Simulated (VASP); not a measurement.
Here is a VASP 6.6.1 calculation.

The input INCAR:

```
PREC = Accurate ; ENCUT = 520
EDIFF = 1E-6 ; ISMEAR = 0
SIGMA = 0.15 ; LREAL = F
LASPH = T ; NELM = 80
ALGO = Fast ; ISIF = 2
LWAVE = F ; LCHARG = F
GGA = PS ; NBANDS = 12
```

Contents of KPOINTS:

```
regular mesh
0
Gamma
  18 18 18
```

File POSCAR:

```
Hg
1.0
   -2.0696950000      2.0903919500      1.8022580000
    2.0696950000     -2.0903919500      1.8022580000
    2.0696950000      2.0903919500     -1.8022580000
Hg
1
Direct
    0.0000000000      0.0000000000      0.0000000000
```

Potentials or basis: VASP PAW PBE potentials, release 64 (Hg).

Command:

```console
$ cat potpaw_PBE.64/Hg/POTCAR > POTCAR
$ mpirun -np 1 vasp_std > vasp.out
```

Question: What does it give for the pressure?

Answer: -3.1 GPa.

Question: Estimate the band gap on the k mesh.

Answer: Zero (bands 6 and 7 overlap by 1.69 eV).

Stress tensor (GPa, compression positive):
```
-3.18  0.00  0.00
 0.00 -3.21  0.00
 0.00  0.00 -3.01
```

Caveat: the cell differs from its parent crystal (strain +0.0100 x Voigt [0, 1, 0, 0, 0, 0]); the cell stands under tension; the PAW data sets were made with another functional, which shifts forces and pressure a little; spin-orbit coupling is left out, which moves the levels of the heavy elements.

Timing: the PBEsol single point behind this needed 1.9 min of wall time on one MPI rank of Intel Xeon 6975P-C (Granite Rapids). The host was shared with other jobs.
